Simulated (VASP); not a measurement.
Set up this calculation in VASP 6.6.1, as the native input.

| Item | Value |
| --- | --- |
| Task | relaxation of cell and atoms |
| Functional | PBEsol |
| Potentials or basis | VASP PAW PBE potentials, release 64 (Se) |
| Cutoff | 500 eV |
| k mesh | 20 × 20 × 20 |
| Occupations | gaussian, width 0.1 eV |
| Spin | no spin polarisation |
| Target pressure | 30 GPa |
| Dipole correction | no |
| Further INCAR settings | ALGO = Normal; EDIFF = 1e-07; IBRION = 2; EDIFFG = -0.004; NSW = 70; ISIF = 3 |

The structure of Se lies in POSCAR:

```
Se
1.0
   -1.4890405286      1.4890405286      1.4890405286
    1.4890405286     -1.4890405286      1.4890405286
    1.4890405286      1.4890405286     -1.4890405286
Se
1
Direct
    0.0000000000      0.0000000000      0.0000000000
```

This isn't the form of Se at room conditions, which is trigonal, of chains.

These files were run (other wordings do the same):

INCAR

```
ALGO = Normal
EDIFF = 1E-7
EDIFFG = -0.004
ENCUT = 500
GGA = PS
GGA_COMPAT = F
IBRION = 2
ISIF = 3
ISMEAR = 0
LASPH = T
LCHARG = F
LREAL = F
LWAVE = F
NELM = 120
NELMIN = 4
NSW = 70
PREC = Accurate
PSTRESS = 300.0
SIGMA = 0.1
```

KPOINTS

```
k-points
0
Gamma
  20 20 20
```

Potentials or basis: VASP PAW PBE potentials, release 64 (Se).

Run with:

```bash
$ cat potpaw_PBE.64/Se/POTCAR > POTCAR
$ mpirun -np 1 vasp_std > vasp.out
```

It gave:

```yaml
Relaxed_volume: 15.56 Å³/atom
Relaxed_cell: a = 2.724 Å, b = 2.724 Å, c = 2.724 Å, α = 109.47°, β = 109.47°, γ = 109.47°
Space_group_after_relaxing_to_0.1_Å: Im-3m (No. 229)
Energy_change_on_relaxing_the_run_minimises_the_enthalpy: -737.4 meV/atom
Ionic_steps: 5
Pressure_after_relaxing: 30.0 GPa
Band_gap_on_the_k_mesh: zero (bands 3 and 4 overlap by 10.06 eV)
```

Caveat: the cell is relaxed towards a set pressure, so the run minimises the enthalpy, not the energy; the volume moved by over 15 % at a fixed basis, so the end points are rough; the PAW data sets were made with another functional, which shifts forces and pressure a little.

It took 82 s on 1 thread of Intel Xeon 8481C, with other jobs on the host, peak memory 0.15 GiB.
